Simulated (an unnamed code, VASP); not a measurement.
**Two plane-wave programs on TiO2**

```
CELL_PARAMETERS angstrom
2.96826 0.00000 0.00000
0.00021 4.70761 0.00000
1.48357 0.24235 7.08346
ATOMIC_POSITIONS crystal
Ti 0.00337 0.00039 0.00070
Ti 0.34464 0.48026 0.31696
Ti 0.66171 0.52047 0.68450
O 0.44004 0.18544 0.12854
O 0.77793 0.29773 0.45188
O 0.10124 0.30895 0.80624
O 0.90650 0.69184 0.19517
O 0.22941 0.70301 0.54951
O 0.56803 0.81530 0.87283
```

Alike in both runs: task relaxation of cell and atoms; functional PBEsol; k mesh 9 × 6 × 4; occupations fermi-dirac, width 0.05 eV; no spin polarisation.

|  | VASP | unnamed code |
| --- | --- | --- |
| version | VASP 6.6.1 | unnamed code |
| potentials or method | VASP PAW PBE potentials, release 64 (Ti_sv, O) | unnamed-code PAW |
| plane-wave cutoff (eV) | 600 | 420 |
| valence electrons in the cell | 72 | 72 |

```tsv
	VASP	unnamed code	unnamed code less VASP
gap on the k mesh at the Fermi level, each at its own relaxed structure (eV)	2.25	2.29	+0.034
relaxed volume (Å³/atom)	10.90	10.88	-0.014
relaxed length of the cell vector where the two differ most in proportion (Å)	7.218	7.210	-0.0081
```

VASP's potentials were made for PBE, not for PBEsol.

Noted on the unnamed code's run: odd divisions of the mesh miss points on the zone boundary, where band edges often lie, so the gap on the mesh can be too wide; the plane-wave basis is chosen anew once the cell has moved, so the energies of steps on either side of that aren't comparable.

Time and hardware:

|  | VASP | unnamed code |
| --- | --- | --- |
| wall time | not given | 215 s |
| run on | 4 cores (one MPI rank each) | 4 threads |
| processor | Intel Xeon 6975P-C (Granite Rapids) | Intel Xeon at 2.5 GHz (Skylake/Cascade Lake) |
| launch command | `mpirun -np 4 vasp_std > vasp.out` | `dft run input.yaml --threads 4 --pin off --max-ram 11264MiB --backend cpu --events-out ev --progress --plain --runs-dir out` |

Each time is that of a single run on a host shared with other jobs, which can slow it. The unnamed code's time covers its whole relaxation, of 9 steps. The unnamed code was a development build. These times show the scale of the cost.
